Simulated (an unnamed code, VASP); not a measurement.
## Si in VASP and in the unnamed code

```
Si
1.0
     3.53557   -0.10131    0.00000
    -1.85552    3.57348    0.00000
     0.00000    0.00000    6.28869
Si
4
Direct
  0.33333 0.66667 0.06304
  0.66667 0.33333 0.56304
  0.33333 0.66667 0.43696
  0.66667 0.33333 0.93696
```

Change from the starting cell: engineering shear strain xy -0.0533, strain +e along x and -e along y -0.0700.

Alike in both runs: task single point; functional LDA; k mesh 12 × 12 × 6; occupations gaussian, width 0.03 eV; no spin polarisation.

|  | VASP | unnamed code |
| --- | --- | --- |
| version | VASP 6.6.1 | unnamed code |
| potentials or method | VASP PAW LDA potentials, release 64 (Si) | scalar-relativistic, plane waves, PAW |
| plane-wave cutoff (eV) | 520 | 420 |
| valence electrons in the cell | 16 | 16 |

The unnamed code gave:

```
gap on the k mesh at the Fermi level (eV)                     : none
pressure (GPa)                                                : 1.7
traceless stress, the component that is largest in VASP (GPa) : 12.65
rms of the force components (eV/Å)                            : 0.734
```

Problem. What did VASP give for the same quantities?

Solution. gap on the k mesh at the Fermi level (eV): none; pressure (GPa): 1.8; traceless stress, the component that is largest in VASP (GPa): 12.69; rms of the force components (eV/Å): 0.737.

The unnamed code warns that its potentials were made for another functional, while VASP's fit it. LDA's correlation is that of Perdew and Zunger in VASP and of Perdew and Wang (1992) in the unnamed code. Atom by atom the forces differ by 0.003 eV/Å (rms over components). A gap of «none» marks a metal or a gap that the smearing closes.

Run times:

|  | VASP | unnamed code |
| --- | --- | --- |
| wall time | not given | 21 s |
| run on | 1 core | 2 threads |
| processor | Intel Xeon Platinum 8259CL (Skylake/Cascade Lake) | Arm Neoverse N1 |
| launch command | `mpirun -np 1 vasp_std > vasp.out` | `dft run input.yaml --threads 2 --pin off --max-ram 4096MiB --backend cpu --events-out ev --progress --plain --runs-dir out` |

Each time is that of a single run on a host shared with other jobs, which can slow it. A time includes anything else that the run computed. The unnamed code was a development build. These times show the scale of the cost.
